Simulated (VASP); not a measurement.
Wanted: the native input for a VASP 6.6.1 run.

| Quantity | Value |
| --- | --- |
| Task | single point |
| Functional | PBE |
| Dispersion | D3(BJ) |
| Potentials or basis | VASP PAW PBE potentials, release 64 (Ta_pv, O) |
| Cutoff | 520 eV |
| k mesh | 9 × 9 × 1 |
| Occupations | gaussian, width 0.1 eV |
| Spin | collinear spin |
| Starting moments | [0.0, 0.0, 0.0, 2.0] μB |
| Dipole correction | yes |
| Further INCAR settings | ALGO = Normal; EDIFF = 1e-06; NBANDS = 26; NELMDL = -8 |

The structure of TaO3 lies in POSCAR:

```
TaO3
1.0
    3.0290624782      0.0000000000      0.0000000000
   -1.5145312391      2.6232450558      0.0000000000
    0.0000000000      0.0000000000     19.2535936247
Ta O
1 3
Direct
    0.0000000000      0.0000000000      0.2662773980
    0.3333333333      0.6666666667      0.3248013720
    0.6666666667      0.3333333333      0.2077534240
    1.1111111111     -0.1111111111      0.4478952757
```

The input as run:

INCAR

```
PREC = Accurate
ENCUT = 520
EDIFF = 1E-6
ISMEAR = 0
SIGMA = 0.1
LREAL = False
LASPH = True
NELM = 200
ALGO = Normal
ISIF = 2
LWAVE = False
LCHARG = True
ISPIN = 2
MAGMOM = 0 0 0 2
LORBIT = 11
LMAXMIX = 4
LDIPOL = True
IDIPOL = 3
DIPOL = 0.5 0.5 0.312
GGA = PE
IVDW = 12
LELF = True
LVHAR = True
LVACPOTAV = True
NBANDS = 26
GGA_COMPAT = False
NELMDL = -8
```

KPOINTS

```
Automatic mesh
0
Gamma
  9 9 1
```

Potentials or basis: VASP PAW PBE potentials, release 64 (Ta_pv, O).

Launch:

```sh
$ cat potpaw_PBE.64/Ta_pv/POTCAR potpaw_PBE.64/O/POTCAR > POTCAR
$ mpirun -np 1 vasp_std > vasp.out
```

Results of the run:

```yaml
Largest_force: 0.606 eV/Å
Net_moment: 1.88 μB per cell
Site_moments: Ta -0.03; O +0.01, -0.00, +1.55 μB
Valence_electrons_inside_the_program's_atomic_spheres: Ta 8.81; O 5.01, 5.03, 4.55
Dispersion_energy_per_atom: -0.128 eV
```

Run time: 13 min on 1 thread of Oxide Virtual Turin-like Processor (shared host), peak memory 0.4 GiB.
